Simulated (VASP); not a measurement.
# LiH16ClO8 in VASP: further runs

Runs on LiH16ClO8. Level: PBE+D3(BJ). Tasks: single point.

All numbers are computed with VASP 6.6.1; they aren't measurements. Logs are shortened: lines on timing, memory, paths and dates and some standing lists are left out, and cuts for length are marked.

### 1 The cell of the first run

The cell holds a disordered packing, 26 atoms: a = 6.790 Å, b = 6.821 Å, c = 6.591 Å, α = 88.60°, β = 93.88°, γ = 82.48°.

### 2 Single point, PBE+D3(BJ)

The input, INCAR:

```
ALGO     = Normal         # electronic algorithm
EDIFF    = 1E-6           # SCF threshold, eV
ENCUT    = 650            # plane-wave cutoff, eV
GGA      = PE             # functional
GGA_COMPAT= F            
ISIF     = 2              # what is computed and relaxed
ISMEAR   = -1             # smearing method
IVDW     = 12             # dispersion correction
LASPH    = T              # aspherical terms in the spheres
LCHARG   = F              # write CHGCAR
LREAL    = F              # projectors in reciprocal space
LWAVE    = F              # write WAVECAR
NBANDS   = 56             # bands
NELM     = 120            # most SCF steps
PREC     = Accurate       # precision mode
SIGMA    = 0.05           # smearing width, eV
```

The input, KPOINTS:

```
k-points
0
Gamma
  1 1 1
```

The input, POSCAR:

```
LiH16ClO8
1.0
    6.7715480000      0.4482000000     -0.2297050000
    0.4482000000      6.8059590000      0.0898010000
   -0.2297050000      0.0898010000      6.5864210000
O H Li Cl
8 16 1 1
Direct
    0.8268695552      1.0152337229      0.3113325230
   -0.0020006209      0.1298790231      0.9036132341
    0.4375580933      0.0638284107     -0.1016367726
    0.8072666835      0.6732906195      0.0244398320
    0.5687676692      0.2455195731      0.5332032183
    0.4343660517      0.7998370302      0.3113450976
    0.3512772224      0.5806672135      0.8447600963
    0.8543408206      0.4781295582      0.6865655636
    0.8218854793      0.8856459776      0.2367536648
    0.8971625014      1.0986702237      0.2181186152
   -0.0325279168      0.2161979042      0.7733203491
   -0.0680207461      0.0096209591      0.8820285437
    0.4830108133      0.1315906434     -0.2258991602
    0.2883239019      0.1117455900     -0.1076009906
    0.9032957206      0.5747569152      0.1132599628
    0.8509227419      0.6277340761     -0.1048535979
    0.4484127020      0.3106741823      0.4474970227
    0.6529985929      0.1485459692      0.4457439731
    0.3322451121      0.7140344377      0.3262617675
    0.3835397135      0.9126218325      0.3878656765
    0.3039871224      0.5160214090      0.9636019506
    0.3730492264      0.4997731661      0.7323265765
    0.9252201279      0.4895223035      0.5684525932
    0.7324777318      0.4160612673      0.6281394827
    0.5026596541      0.7926385009      0.9971247975
    0.1540649615      0.4775400531      0.3299524761
```

Potentials or basis: VASP PAW PBE potentials, release 64 (O, H, Li_sv, Cl).

The run is started by

```console
$ cat potpaw_PBE.64/O/POTCAR potpaw_PBE.64/H/POTCAR potpaw_PBE.64/Li_sv/POTCAR potpaw_PBE.64/Cl/POTCAR > POTCAR
$ mpirun -np 1 vasp_gam > vasp.out
```

OUTCAR:

```text
EDIFF = 1E-6
   ENCUT = 650
   GGA = PE
   ISIF = 2
   ISMEAR = -1
   IVDW = 12
   LASPH = T
   LREAL = F
   NELM = 120
   PREC = Accurate
 IVDW          = 12

 ion  position               nearest neighbor table
   1  0.827  0.015  0.311-  10 1.01   9 1.03
   2  0.998  0.130  0.904-  12 0.99  11 1.02
   3  0.438  0.064  0.898-  13 1.02  14 1.02  25 1.93
   4  0.807  0.673  0.024-  16 0.97  15 1.02  25 2.12
   5  0.569  0.246  0.533-  17 1.01  18 1.03
   6  0.434  0.800  0.311-  20 0.97  19 0.97  25 2.15
   7  0.351  0.581  0.845-  22 0.94  21 0.98  25 2.12
   8  0.854  0.478  0.687-  23 0.95  24 1.03
   9  0.822  0.886  0.237-   1 1.03
  10  0.897  0.099  0.218-   1 1.01
  11  0.967  0.216  0.773-   2 1.02
  12  0.932  0.010  0.882-   2 0.99
  13  0.483  0.132  0.774-   3 1.02
  14  0.288  0.112  0.892-   3 1.02
[... 8 lines left out ...]
  23  0.925  0.490  0.568-   8 0.95
  24  0.732  0.416  0.628-   8 1.03
  25  0.503  0.793  0.997-   3 1.93   4 2.12   7 2.12   6 2.15
  26  0.154  0.478  0.330-

  LATTYP: Found a triclinic cell.
 ALAT       =     6.8212920601
 B/A-ratio  =     1.4074434160
 C/A-ratio  =     1.5768442004
 COS(alpha) =     0.0004995667
 COS(beta)  =     0.5365298742
 COS(gamma) =     0.7273003587

  Lattice vectors:

 A1 = (  -0.4482000000,  -6.8059590000,  -0.0898010000)
 A2 = (  -0.2184950000,  -6.8957600000,  -6.6762220000)
 A3 = (   6.0936430000,  -6.2679580000,   6.2669150000)

Analysis of symmetry for initial positions (statically):
=====================================================================
 Subroutine PRICEL returns:
 Original cell was already a primitive cell.

 Routine SETGRP: Setting up the symmetry group for a
 triclinic supercell.

 Subroutine GETGRP returns: Found  1 space group operations
 (whereof  1 operations were pure point group operations)
 out of a pool of  2 trial point group operations.

The static configuration has the point symmetry C_1 .

Analysis of symmetry for dynamics (positions and initial velocities):
=====================================================================
 Subroutine PRICEL returns:
 Original cell was already a primitive cell.

 Routine SETGRP: Setting up the symmetry group for a
 triclinic supercell.

 Subroutine GETGRP returns: Found  1 space group operations
 (whereof  1 operations were pure point group operations)
 out of a pool of  2 trial point group operations.

The dynamic configuration has the point symmetry C_1 .

 Subroutine INISYM returns: Found  1 space group operations
 (whereof  1 operations are pure point group operations),
 and found     1 'primitive' translations

----------------------------------------------------------------------------------------

                                     Primitive cell

  volume of cell :     301.7923

  direct lattice vectors                    reciprocal lattice vectors
     6.771548000  0.448200000 -0.229705000     0.148508930 -0.009850026  0.005313627
     0.448200000  6.805959000  0.089801000    -0.009850026  0.147609817 -0.002356076
    -0.229705000  0.089801000  6.586421000     0.005313627 -0.002356076  0.152044964

  length of vectors
     6.790251096  6.821292060  6.591037111     0.148930051  0.147956859  0.152156028

  position of ions in fractional coordinates (direct lattice)
     0.826869555  0.015233723  0.311332523
     0.997999379  0.129879023  0.903613234
     0.437558093  0.063828411  0.898363227
     0.807266684  0.673290620  0.024439832
     0.568767669  0.245519573  0.533203218
     0.434366052  0.799837030  0.311345098
[... 18 lines left out ...]
     0.502659654  0.792638501  0.997124797
     0.154064961  0.477540053  0.329952476

  ion indices of the primitive-cell ions
   primitive index   ion index
                 1           1
                 2           2
                 3           3
                 4           4
                 5           5
                 6           6
[... 18 lines left out ...]
                25          25
                26          26

----------------------------------------------------------------------------------------

 KPOINTS: k-points

Automatic generation of k-mesh.
 Grid dimensions read from file:
 generate k-points for:    1    1    1

 Generating k-lattice:

  Cartesian coordinates                     Fractional coordinates (reciprocal lattice)
     0.148508930 -0.009850026  0.005313627     1.000000000 -0.000000000  0.000000000
    -0.009850026  0.147609817 -0.002356076    -0.000000000  1.000000000 -0.000000000
     0.005313627 -0.002356076  0.152044964     0.000000000  0.000000000  1.000000000

  Length of vectors
     0.148930051  0.147956859  0.152156028

  Shift w.r.t. Gamma in fractional coordinates (k-lattice)
     0.000000000  0.000000000  0.000000000

 Subroutine IBZKPT returns following result:
 ===========================================

 Found      1 irreducible k-points:

 Following reciprocal coordinates:
            Coordinates               Weight
  0.000000  0.000000  0.000000      1.000000
   k-points           NKPTS =      1   k-points in BZ     NKDIM =      1   number of bands    NBANDS=     56
   number of dos      NEDOS =    301   number of ions     NIONS =     26
   total plane-waves  NPLWV = 188160
   dimension x,y,z NGX =    56 NGY =   60 NGZ =   56
   dimension x,y,z NGXF=   112 NGYF=  120 NGZF=  112
   ions per type =               8  16   1   1
   NGX,Y,Z   is equivalent  to a cutoff of  13.71, 14.62, 14.12 a.u.
   NGXF,Y,Z  is equivalent  to a cutoff of  27.42, 29.25, 28.25 a.u.
 SYSTEM =  unknown system
   PREC   = accura    normal or accurate (medium, high low for compatibility)
   ISTART =      0    job   : 0-new  1-cont  2-samecut
   ICHARG =      2    charge: 1-file 2-atom 10-const
   ISPIN  =      1    spin polarized calculation?
   LNONCOLLINEAR =      F non collinear calculations
   LSORBIT =      F    spin-orbit coupling
   LASPH  =      T    aspherical Exc in radial PAW
   ENCUT  =  650.0 eV  47.77 Ry    6.91 a.u.  14.12 14.18 13.70*2*pi/ulx,y,z
   NELM   =    120;   NELMIN=  2; NELMDL= -5     # of ELM steps
   EDIFF  = 0.1E-05   stopping-criterion for ELM
   LREAL  =      F    real-space projection
   EDIFFG = 0.1E-04   stopping-criterion for IOM
   NSW    =      0    number of steps for IOM
   IBRION =     -1    ionic relax: 0-MD 1-quasi-New 2-CG
   NFREE  =      0    steps in history (QN), initial steepest desc. (CG)
   ISIF   =      2    stress and relaxation
   ISYM   =      2    0-nonsym 1-usesym 2-fastsym
   POTIM  = 0.5000    time-step for ionic-motion
   TEBEG  =    0.0;   TEEND  =   0.0 temperature during run
   PSTRESS=    0.0 pullay stress
   NELECT =      74.0000    total number of electrons
   NUPDOWN=      -1.0000    fix difference up-down
   EMIN   =  10.00;   EMAX   =-10.00  energy-range for DOS
   EFERMI =   0.00;   METHOD = LEGACY
   ISMEAR =    -1;   SIGMA  =   0.05  broadening in eV -4-tet -1-fermi 0-gaus
   EFERMI_NEDOS =   21; number of points for ismear=-14 and -15
   IALGO  =     38    algorithm
   IMIX   =      4    mixing-type and parameters
     AMIX     =   0.40;   BMIX     =  1.00
     AMIX_MAG =   1.60;   BMIX_MAG =  1.00
  volume/ion in A,a.u.               =      11.61        78.33
  Fermi-wavevector in a.u.,A,eV,Ry     =   1.024667  1.936340 14.285331  1.049942
  Thomas-Fermi vector in A             =   2.158466
   LORBIT       =      0    0 simple, 1 ext, 2 COOP (PROOUT), +10 PAW based schemes
   GGA     = PE    functional components
   LHFCALC =     F    Hartree Fock is set to
   AEXX    =    0.0000 exact exchange contribution
   IVDW    =    12    specifies the selected vdW correction
   LEPSILON=     F    determine dielectric tensor
   LRPA    =     F    only Hartree local field effects (RPA)
 non-spin polarized calculation
  energy-cutoff  :      650.00
  volume of cell :      301.79
 maximum number of plane-waves:      5668
   NGX = 29   NGY = 29   NGZ = 27

 number of electron      74.0000004 magnetization

 Free energy of the ion-electron system (eV)
  ---------------------------------------------------
  ext. energy  EPLUGINS =         0.00000000
  ---------------------------------------------------
  free energy    TOTEN  =      -124.29025421 eV

  energy without entropy =     -124.29025421  energy(sigma->0) =     -124.29025421

 E-fermi :  -2.1683     XC(G=0):  -6.6887

 val. band max:       -3.3669217723   @ k =   0.0000   0.0000   0.0000
 cond. band min:       1.0715196124   @ k =   0.0000   0.0000   0.0000
 fundamental gap:      4.4384413847
 Fermi energy:        -2.1682875369

 k-point     1 :       0.0000    0.0000    0.0000
  band No.  band energies     occupation
      1     -46.0564      2.00000
      2     -22.4364      2.00000
      3     -22.2547      2.00000
      4     -22.2059      2.00000
      5     -21.9309      2.00000
      6     -21.7771      2.00000
[... 41 lines left out ...]
     48       6.2987      0.00000
     49       6.5766      0.00000
 [bands above 49 left out]

------------------------ aborting loop because EDIFF is reached ----------------------------------------

 Edisp (eV)   -1.01419

 E8    (eV) :    -0.2376

  FORCE on cell =-STRESS in cart. coord.  units (eV):
  Direction    XX          YY          ZZ          XY          YZ          ZX
  --------------------------------------------------------------------------------------
  -------------------------------------------------------------------------------------
  Total      -5.63414    -4.88814    -4.18335     0.72580     0.96538    -0.53973
  in kB     -29.91092   -25.95051   -22.20888     3.85321     5.12506    -2.86537
  external pressure =      -26.02 kB  Pullay stress =        0.00 kB

 VOLUME and BASIS-vectors are now :
 -----------------------------------------------------------------------------
  energy-cutoff  :      650.00
  volume of cell :      301.79
      direct lattice vectors                 reciprocal lattice vectors
     6.771548000  0.448200000 -0.229705000     0.148508930 -0.009850026  0.005313627
     0.448200000  6.805959000  0.089801000    -0.009850026  0.147609817 -0.002356076
    -0.229705000  0.089801000  6.586421000     0.005313627 -0.002356076  0.152044964

 POSITION                                       TOTAL-FORCE (eV/Angst)
 -----------------------------------------------------------------------------------
      5.53450      0.50224      1.86200         0.650421     -0.574212     -1.506339
      6.60865      1.41240      5.73399        -0.198998     -0.194545     -1.148217
      2.78520      0.71120      5.82222        -1.060489      1.026868     -1.145497
      5.76260      4.94640      0.03600         0.432472     -0.175439      1.596062
      3.83900      1.97380      3.40330        -0.133621     -0.249768     -0.488938
      3.22830      5.66630      2.02270         0.335391      0.322402     -0.372949
[... 18 lines left out ...]
      3.53000      5.70950      6.52320         0.154949     -0.152927      0.148591
      1.18150      3.34880      2.18070         0.093431     -0.194829     -0.097021
 -----------------------------------------------------------------------------------
    total drift:                                0.000495     -0.001285      0.003109

  FREE ENERGIE OF THE ION-ELECTRON SYSTEM (eV)
  ---------------------------------------------------
  free  energy   TOTEN  =      -125.3044478757 eV

  energy  without entropy=     -125.3044478756  energy(sigma->0) =     -125.30444788
```

Wall time 34 s (1 thread of Intel Xeon 8481C, shared host); peak memory 0.45 GiB.

Results:

- Free energy: -125.3044 eV
- Pressure: -2.6 GPa
- Largest force: 2.663 eV/Å
- Dispersion energy per atom: -0.039 eV

Forces on the atoms (eV/Å):
```
O    0.650 -0.574 -1.506
O   -0.199 -0.195 -1.148
O   -1.060  1.027 -1.145
O    0.432 -0.175  1.596
O   -0.134 -0.250 -0.489
O    0.335  0.322 -0.373
O   -0.075  1.806  1.956
O   -2.061 -1.255  0.236
H    0.091  1.606  0.785
H   -0.773 -0.820  0.754
H   -0.183 -0.498  1.500
H    0.586  0.730 -0.063
H   -0.246 -0.660  0.831
H    1.214 -0.648  0.204
H   -0.706  0.881  0.067
H   -0.169 -0.266 -1.451
H    0.570 -0.384  0.173
H   -0.483  0.638  0.283
H   -0.535 -0.854  0.038
H    0.207  0.403 -0.025
H    0.046 -0.429 -0.691
H   -0.011 -1.131 -0.805
H    1.280  0.476 -1.427
H    0.976  0.596  0.648
Li   0.155 -0.153  0.149
Cl   0.093 -0.195 -0.097
```

Levels at points of the mesh, in eV from the Fermi level:
```
           k point  band 34  band 35  band 36  band 37  band 38  band 39  band 40  band 41
(0.00, 0.00, 0.00)    -1.72    -1.48    -1.29    -1.20     3.24     5.99     6.09     6.50
```

Caveat: the k points lie up to 0.96 Å⁻¹ apart, too coarse for converged energies, forces and pressures; the atoms stand as in a frame of molecular dynamics.

[end of part 1 of 2]
